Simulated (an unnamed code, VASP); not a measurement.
## One calculation of TiB5, two programs

INCAR

```
PREC = Accurate
ENCUT = 600
EDIFF = 1E-7
ISMEAR = 0
SIGMA = 0.1
LREAL = False
LASPH = True
NELM = 100
ALGO = Normal
ISIF = 3
LWAVE = False
LCHARG = False
GGA = PE
IBRION = 2
NSW = 90
EDIFFG = -0.04
```

The input KPOINTS:

```
regular mesh
0
Gamma
  6 6 4
```

File POSCAR:

```
TiB5
1.0
    3.1577746800      0.0000000000      0.0000000000
    0.0000000000      3.6499028800      0.0000000000
    0.0000000000      0.0000000000      3.8089032400
Ti B
1 5
Direct
    0.0000000000      0.0000000000      0.0000000000
    0.1877913600      0.0000000000      0.6525192300
    0.8122086400      0.0000000000      0.6525192300
    0.8122086400      0.0000000000      0.3474807700
    0.1877913600      0.0000000000      0.3474807700
    0.5000000000      0.0000000000      0.5000000000
```

Input for the unnamed code:

```yaml
crystal:
  lattice:
    - [3.15777468, 0.0, 0.0]
    - [0.0, 3.64990288, 0.0]
    - [0.0, 0.0, 3.80890324]
  atoms:
    - { symbol: Ti, position: [0.0, 0.0, 0.0] }
    - { symbol: B, position: [0.18779136, 0.0, 0.65251923] }
    - { symbol: B, position: [0.81220864, 0.0, 0.65251923] }
    - { symbol: B, position: [0.81220864, 0.0, 0.34748077] }
    - { symbol: B, position: [0.18779136, 0.0, 0.34748077] }
    - { symbol: B, position: [0.5, 0.0, 0.5] }
basis:
  ecutwfc: 420
kpoints:
  mp_grid: { grid: [6, 6, 4] }
hamiltonian:
  xc: pbe
scf:
  occupations: { method: gaussian, width: 0.1 }
  lower_state_search: "off"
output:
  forces: true
  stress: true
  eigenvalues: true
relax:
  adjacent_minimum: "off"
  f_tol: 0.04
  max_steps: 70
  cell: { stress_tol: 0.4 }
```

Alike in both runs: task relaxation of cell and atoms; functional PBE; k mesh 6 × 6 × 4; occupations gaussian, width 0.1 eV; no spin polarisation.

|  | VASP | unnamed code |
| --- | --- | --- |
| version | VASP 6.6.1 | unnamed code |
| potentials or method | VASP PAW PBE potentials, release 64 (Ti_sv, B), cutoff 600 eV | scalar-relativistic, plane waves, PAW |
| valence electrons in the cell | 27 | 27 |

VASP gave:

| Property | Result |
| --- | --- |
| gap on the k mesh at the Fermi level, each at its own relaxed structure (eV) | none |
| relaxed volume (Å³/atom) | 12.79 |
| relaxed length of the cell vector where the two differ most in proportion (Å) | 4.390 |

Question: Which values does the unnamed code return?

Answer: gap on the k mesh at the Fermi level, each at its own relaxed structure (eV): none; relaxed volume (Å³/atom): 13.05; relaxed length of the cell vector where the two differ most in proportion (Å): 5.850.

A gap of «none» marks a metal or a gap that the smearing closes.

The k mesh is coarse, so the values compare programs but aren't converged. Noted on VASP's run: the volume moved by over 15 %.

Run times:

|  | unnamed code | VASP |
| --- | --- | --- |
| wall time | 118 s | not given |
| run on | 1 thread | 1 core |
| processor | Intel Xeon Platinum 8259CL (Skylake/Cascade Lake) | Intel Xeon Platinum 8488C (Sapphire Rapids) |
| launch command | `dft run input.yaml --threads 1 --pin off --max-ram 2560MiB --backend cpu --events-out ev --progress --plain --runs-dir out` | `mpirun -np 1 vasp_std > vasp.out` |

Each time is that of a single run on a host shared with other jobs, which can slow it. The unnamed code's time covers its whole relaxation, of 19 steps. The unnamed code was a development build.
